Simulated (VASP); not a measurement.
# In3SbAs4 (P1) in VASP: single point with PBEsol

Aim: the single point of In3SbAs4 with PBEsol.

All numbers are computed with VASP 6.6.1; they aren't measurements. Logs are shortened: lines on timing, memory, paths and dates and some standing lists are left out, and cuts for length are marked.

## 1. The cell of the first run

The typed cell holds 8 atoms: a = 6.351 Å, b = 6.351 Å, c = 6.352 Å, α = 89.99°, β = 89.96°, γ = 90.00°.

## 2. Single point, PBEsol

File INCAR:

```
PREC     = Accurate       # precision mode
ENCUT    = 520            # plane-wave cutoff, eV
EDIFF    = 1E-6           # SCF threshold, eV
ISMEAR   = -1             # smearing method
SIGMA    = 0.05           # smearing width, eV
LREAL    = False          # projectors in reciprocal space
LASPH    = True           # aspherical terms in the spheres
NELM     = 60             # most SCF steps
ALGO     = Normal         # electronic algorithm
ISIF     = 2              # what is computed and relaxed
LWAVE    = False          # write WAVECAR
LCHARG   = False          # write CHGCAR
GGA      = PS             # functional
NBANDS   = 42             # bands
```

File KPOINTS:

```
regular mesh
0
Gamma
  4 4 4
```

File POSCAR:

```
In3SbAs4
1.0
    6.3510293367     -0.0000760862      0.0020571710
   -0.0000691935      6.3514441796      0.0003906297
    0.0020833596      0.0003952014      6.3517321184
In Sb As
3 1 4
Direct
    0.0024786586      0.0020189907      0.5014844448
    0.0021222068      0.5019220069      0.0015394979
    0.5023022939      0.0015518013      0.0014640868
    0.0023052611      0.0019462724      0.0014790736
    0.2558467337      0.2554376747      0.2547617186
    0.2558269959      0.7483285321      0.7479145838
    0.7488015061      0.2553853712      0.7480768209
    0.7487816226      0.7484502924      0.2552515496
```

Potentials or basis: VASP PAW PBE potentials, release 64 (In_d, Sb, As).

Command:

```bash
$ cat potpaw_PBE.64/In_d/POTCAR potpaw_PBE.64/Sb/POTCAR potpaw_PBE.64/As/POTCAR > POTCAR
$ mpirun -np 1 vasp_std > vasp.out
```

OUTCAR:

```text
PREC = Accurate
   ENCUT = 520
   EDIFF = 1E-6
   ISMEAR = -1
   LREAL = False
   LASPH = True
   NELM = 60
   ISIF = 2
   GGA = PS

 ion  position               nearest neighbor table
   1  0.002  0.002  0.501-   5 2.76   7 2.76   6 2.76   8 2.76   4 3.18   4 3.18
   2  0.002  0.502  0.002-   8 2.76   7 2.76   6 2.76   5 2.76   4 3.18   4 3.18
   3  0.502  0.002  0.001-   6 2.76   8 2.76   5 2.76   7 2.76   4 3.18   4 3.18
   4  0.002  0.002  0.001-   7 2.79   5 2.79   6 2.79   8 2.79   3 3.18   3 3.18   2 3.18   1 3.18
                             2 3.18   1 3.18
   5  0.256  0.255  0.255-   1 2.76   3 2.76   2 2.76   4 2.79
   6  0.256  0.748  0.748-   3 2.76   2 2.76   1 2.76   4 2.79
   7  0.749  0.255  0.748-   1 2.76   2 2.76   3 2.76   4 2.79
   8  0.749  0.748  0.255-   2 2.76   3 2.76   1 2.76   4 2.79

  LATTYP: Found a triclinic cell.
 ALAT       =    10.9990979890
 B/A-ratio  =     0.5774513690
 C/A-ratio  =     0.5774136822
 COS(alpha) =     0.0000228544
 COS(beta)  =     0.5770504165
 COS(gamma) =     0.5775360101

  Lattice vectors:

 A1 = (  -6.3490151706,   6.3519154672,   6.3500655771)
 A2 = (  -0.0000691935,   6.3514441796,   0.0003906297)
 A3 = (  -6.3510293367,   0.0000760862,  -0.0020571710)

Analysis of symmetry for initial positions (statically):
=====================================================================
 Subroutine PRICEL returns:
 Original cell was already a primitive cell.

 Routine SETGRP: Setting up the symmetry group for a
 triclinic supercell.

 Subroutine GETGRP returns: Found  1 space group operations
 (whereof  1 operations were pure point group operations)
 out of a pool of  2 trial point group operations.

The static configuration has the point symmetry C_1 .

Analysis of symmetry for dynamics (positions and initial velocities):
=====================================================================
 Subroutine PRICEL returns:
 Original cell was already a primitive cell.

 Routine SETGRP: Setting up the symmetry group for a
 triclinic supercell.

 Subroutine GETGRP returns: Found  1 space group operations
 (whereof  1 operations were pure point group operations)
 out of a pool of  2 trial point group operations.

The dynamic configuration has the point symmetry C_1 .

 Subroutine INISYM returns: Found  1 space group operations
 (whereof  1 operations are pure point group operations),
 and found     1 'primitive' translations

----------------------------------------------------------------------------------------

                                     Primitive cell

  volume of cell :     256.2175

  direct lattice vectors                    reciprocal lattice vectors
     6.351029337 -0.000076086  0.002057171     0.157454808  0.000001719 -0.000051645
    -0.000069193  6.351444180  0.000390630     0.000001889  0.157444508 -0.000009797
     0.002083360  0.000395201  6.351732118    -0.000050996 -0.000009683  0.157437387

  length of vectors
     6.351029670  6.351444192  6.351732472     0.157454817  0.157444508  0.157437396

  position of ions in fractional coordinates (direct lattice)
     0.002478659  0.002018991  0.501484445
     0.002122207  0.501922007  0.001539498
     0.502302294  0.001551801  0.001464087
     0.002305261  0.001946272  0.001479074
     0.255846734  0.255437675  0.254761719
     0.255826996  0.748328532  0.747914584
     0.748801506  0.255385371  0.748076821
     0.748781623  0.748450292  0.255251550

  ion indices of the primitive-cell ions
   primitive index   ion index
                 1           1
                 2           2
                 3           3
                 4           4
                 5           5
                 6           6
                 7           7
                 8           8

----------------------------------------------------------------------------------------

 KPOINTS: regular mesh

Automatic generation of k-mesh.
 Grid dimensions read from file:
 generate k-points for:    4    4    4

 Generating k-lattice:

  Cartesian coordinates                     Fractional coordinates (reciprocal lattice)
     0.039363702  0.000000430 -0.000012911     0.250000000  0.000000000  0.000000000
     0.000000472  0.039361127 -0.000002449     0.000000000  0.250000000  0.000000000
    -0.000012749 -0.000002421  0.039359347     0.000000000  0.000000000  0.250000000

  Length of vectors
     0.039363704  0.039361127  0.039359349

  Shift w.r.t. Gamma in fractional coordinates (k-lattice)
     0.000000000  0.000000000  0.000000000

 Subroutine IBZKPT returns following result:
 ===========================================

 Found     36 irreducible k-points:

 Following reciprocal coordinates:
            Coordinates               Weight
  0.000000  0.000000  0.000000      1.000000
  0.250000 -0.000000  0.000000      2.000000
  0.500000 -0.000000  0.000000      1.000000
 -0.000000  0.250000  0.000000      2.000000
  0.250000  0.250000 -0.000000      2.000000
  0.500000  0.250000 -0.000000      2.000000
[... 16 lines left out ...]
 -0.000000 -0.250000  0.250000      2.000000
  0.250000 -0.250000  0.250000      2.000000
 [... further k-points ...]
   k-points           NKPTS =     36   k-points in BZ     NKDIM =     36   number of bands    NBANDS=     42
   number of dos      NEDOS =    301   number of ions     NIONS =      8
   total plane-waves  NPLWV = 110592
   dimension x,y,z NGX =    48 NGY =   48 NGZ =   48
   dimension x,y,z NGXF=    96 NGYF=   96 NGZF=   96
   ions per type =               3   1   4
   NGX,Y,Z   is equivalent  to a cutoff of  12.56, 12.56, 12.56 a.u.
   NGXF,Y,Z  is equivalent  to a cutoff of  25.13, 25.13, 25.13 a.u.
 SYSTEM =  unknown system
   PREC   = accura    normal or accurate (medium, high low for compatibility)
   ISTART =      0    job   : 0-new  1-cont  2-samecut
   ICHARG =      2    charge: 1-file 2-atom 10-const
   ISPIN  =      1    spin polarized calculation?
   LNONCOLLINEAR =      F non collinear calculations
   LSORBIT =      F    spin-orbit coupling
   LASPH  =      T    aspherical Exc in radial PAW
   ENCUT  =  520.0 eV  38.22 Ry    6.18 a.u.  11.81 11.81 11.81*2*pi/ulx,y,z
   NELM   =     60;   NELMIN=  2; NELMDL= -5     # of ELM steps
   EDIFF  = 0.1E-05   stopping-criterion for ELM
   LREAL  =      F    real-space projection
   EDIFFG = 0.1E-04   stopping-criterion for IOM
   NSW    =      0    number of steps for IOM
   IBRION =     -1    ionic relax: 0-MD 1-quasi-New 2-CG
   NFREE  =      0    steps in history (QN), initial steepest desc. (CG)
   ISIF   =      2    stress and relaxation
   ISYM   =      2    0-nonsym 1-usesym 2-fastsym
   POTIM  = 0.5000    time-step for ionic-motion
   TEBEG  =    0.0;   TEEND  =   0.0 temperature during run
   PSTRESS=    0.0 pullay stress
   NELECT =      64.0000    total number of electrons
   NUPDOWN=      -1.0000    fix difference up-down
   EMIN   =  10.00;   EMAX   =-10.00  energy-range for DOS
   EFERMI =   0.00;   METHOD = LEGACY
   ISMEAR =    -1;   SIGMA  =   0.05  broadening in eV -4-tet -1-fermi 0-gaus
   EFERMI_NEDOS =   21; number of points for ismear=-14 and -15
   IALGO  =     38    algorithm
   IMIX   =      4    mixing-type and parameters
     AMIX     =   0.40;   BMIX     =  1.00
     AMIX_MAG =   1.60;   BMIX_MAG =  1.00
  volume/ion in A,a.u.               =      32.03       216.13
  Fermi-wavevector in a.u.,A,eV,Ry     =   1.031016  1.948337 14.462901  1.062993
  Thomas-Fermi vector in A             =   2.165143
   LORBIT       =      0    0 simple, 1 ext, 2 COOP (PROOUT), +10 PAW based schemes
   GGA     = PS    functional components
   LHFCALC =     F    Hartree Fock is set to
   AEXX    =    0.0000 exact exchange contribution
   IVDW    =     0    specifies the selected vdW correction
   LEPSILON=     F    determine dielectric tensor
   LRPA    =     F    only Hartree local field effects (RPA)
 non-spin polarized calculation
  energy-cutoff  :      520.00
  volume of cell :      256.22
 maximum number of plane-waves:      6931
   NGX = 23   NGY = 23   NGZ = 23

 number of electron      64.0000020 magnetization

 Free energy of the ion-electron system (eV)
  ---------------------------------------------------
  ext. energy  EPLUGINS =         0.00000000
  ---------------------------------------------------
  free energy    TOTEN  =       -32.68729042 eV

  energy without entropy =      -32.67885143  energy(sigma->0) =      -32.68307092

 E-fermi :   3.7262     XC(G=0):  -8.5647

 val. band max:        3.6918005792   @ k =   0.0000   0.0000   0.0000
 cond. band min:       3.8197688972   @ k =   0.5000   0.5000  -0.0000
 fundamental gap:      0.1279683180
 Fermi energy:         3.7262086239

 k-point     1 :       0.0000    0.0000    0.0000
  band No.  band energies     occupation
      1     -11.0752      2.00000
      2     -11.0427      2.00000
      3     -11.0425      2.00000
      4     -11.0424      2.00000
      5     -10.9193      2.00000
      6     -10.9192      2.00000
[... 34 lines left out ...]
     41       6.4710      0.00000
     42       9.6731      0.00000

 k-point     2 :       0.2500   -0.0000    0.0000
  band No.  band energies     occupation
      1     -11.0554      2.00000
      2     -11.0369      2.00000
      3     -11.0360      2.00000
      4     -11.0359      2.00000
      5     -10.9295      2.00000
      6     -10.9245      2.00000
[... 34 lines left out ...]
     41       6.8468      0.00000
     42       7.6847      0.00000

 k-point     3 :       0.5000   -0.0000    0.0000
  band No.  band energies     occupation
      1     -11.0312      2.00000
      2     -11.0306      2.00000
      3     -11.0281      2.00000
      4     -11.0280      2.00000
      5     -10.9444      2.00000
      6     -10.9356      2.00000
[... 897 lines left out ...]
      4     -11.0269      2.00000
      5     -10.9373      2.00000
      6     -10.9322      2.00000
[... 34 lines left out ...]
     41       7.1888      0.00000
     42       7.6858      0.00000

 k-point    24 :       0.2500   -0.2500    0.2500
  band No.  band energies     occupation
      1     -11.0371      2.00000
      2     -11.0247      2.00000
      3     -11.0245      2.00000
      4     -11.0207      2.00000
      5     -10.9413      2.00000
      6     -10.9380      2.00000
[... 34 lines left out ...]
     41       7.4094      0.00000
     42       7.7768      0.00000

 [... further k-points ...]

------------------------ aborting loop because EDIFF is reached ----------------------------------------

  FORCE on cell =-STRESS in cart. coord.  units (eV):
  Direction    XX          YY          ZZ          XY          YZ          ZX
  --------------------------------------------------------------------------------------
  -------------------------------------------------------------------------------------
  Total        0.1708022      0.1675075      0.1649402      0.0020890     -0.0003303     -0.0040272
  in kB        1.0680594      1.0474570      1.0314027      0.0130629     -0.0020656     -0.0251827
  external PRESSURE =       1.0489730 kB  Pullay stress =       0.0000000 kB

 VOLUME and BASIS-vectors are now :
 -----------------------------------------------------------------------------
  energy-cutoff  :      520.00
  volume of cell :      256.22
      direct lattice vectors                 reciprocal lattice vectors
     6.351029337 -0.000076086  0.002057171     0.157454808  0.000001719 -0.000051645
    -0.000069193  6.351444180  0.000390630     0.000001889  0.157444508 -0.000009797
     0.002083360  0.000395201  6.351732118    -0.000050996 -0.000009683  0.157437387

 POSITION                                       TOTAL-FORCE (eV/Angst)
 -----------------------------------------------------------------------------------
      0.01679      0.01302      3.18530        -0.001582     -0.001393      0.000144
      0.01345      3.18793      0.00998         0.000241     -0.000359     -0.000379
      3.19014      0.00982      0.01033         0.000037      0.001110     -0.000033
      0.01464      0.01236      0.00940         0.000290     -0.000510      0.000576
      1.62540      1.62248      1.61880         0.015683      0.016021      0.015729
      1.62627      4.75324      4.75137         0.015284     -0.015035     -0.015641
      4.75720      1.62230      4.75322        -0.014856      0.015422     -0.015499
      4.75601      4.75378      1.62312        -0.015097     -0.015255      0.015104
 -----------------------------------------------------------------------------------
    total drift:                               -0.002426     -0.002159     -0.001780

  FREE ENERGIE OF THE ION-ELECTRON SYSTEM (eV)
  ---------------------------------------------------
  free  energy   TOTEN  =       -32.6872904158 eV

  energy  without entropy=      -32.6788514274  energy(sigma->0) =      -32.68307092
```

It took 6.6 min on 1 thread of Intel Xeon Platinum 8259CL at 2.50GHz (Skylake/Cascade Lake), shared host; peak memory 0.53 GiB.

Results:

| Quantity | Value |
| --- | --- |
| Free energy | -32.6873 eV |
| Pressure | 0.1 GPa |
| Largest force | 0.027 eV/Å |
| Band gap on the k mesh | zero (bands 32 and 33 overlap by 0.17 eV) |

Forces on the atoms (eV/Å):
```
In  -0.002 -0.001  0.000
In   0.000  0.000  0.000
In   0.000  0.001  0.000
Sb   0.000 -0.001  0.001
As   0.016  0.016  0.016
As   0.015 -0.015 -0.016
As  -0.015  0.015 -0.015
As  -0.015 -0.015  0.015
```

Levels at points of the mesh, in eV from the Fermi level:
| k point | band 28 | band 29 | band 30 | band 31 | band 32 | band 33 | band 34 | band 35 | band 36 | band 37 |
| --- | --- | --- | --- | --- | --- | --- | --- | --- | --- | --- |
| (0.00, 0.00, 0.00) | -2.55 | -2.39 | -0.76 | -0.76 | -0.76 | -0.03 | 0.84 | 0.85 | 0.85 | 1.42 |
| (0.50, 0.00, 0.00) | -2.29 | -2.29 | -1.40 | -1.40 | -0.53 | 0.73 | 1.87 | 2.22 | 2.26 | 2.26 |
| (0.00, 0.50, 0.00) | -2.30 | -2.29 | -1.40 | -1.40 | -0.53 | 0.73 | 1.87 | 2.22 | 2.26 | 2.26 |
| (0.50, 0.50, 0.00) | -2.16 | -2.16 | -1.87 | -1.46 | 0.09 | 0.94 | 0.94 | 1.29 | 2.23 | 2.43 |
| (0.00, 0.00, 0.50) | -2.29 | -2.29 | -1.40 | -1.40 | -0.53 | 0.73 | 1.87 | 2.22 | 2.26 | 2.26 |
| (0.50, 0.00, 0.50) | -2.17 | -2.16 | -1.87 | -1.46 | 0.09 | 0.93 | 0.94 | 1.29 | 2.23 | 2.43 |
| (0.00, 0.50, 0.50) | -2.16 | -2.16 | -1.87 | -1.46 | 0.09 | 0.94 | 0.94 | 1.29 | 2.23 | 2.43 |
| (0.50, 0.50, 0.50) | -1.81 | -1.44 | -1.43 | -1.43 | -0.85 | -0.07 | -0.07 | -0.07 | 1.89 | 1.89 |

Caveat: semilocal functionals underestimate gaps, and a narrow one can read as zero; the PAW data sets were made with another functional, which shifts forces and pressure a little; spin-orbit coupling is left out, which moves the levels of the heavy elements.

The gap in the log of VASP goes by the Fermi energy; the results here count the filled bands.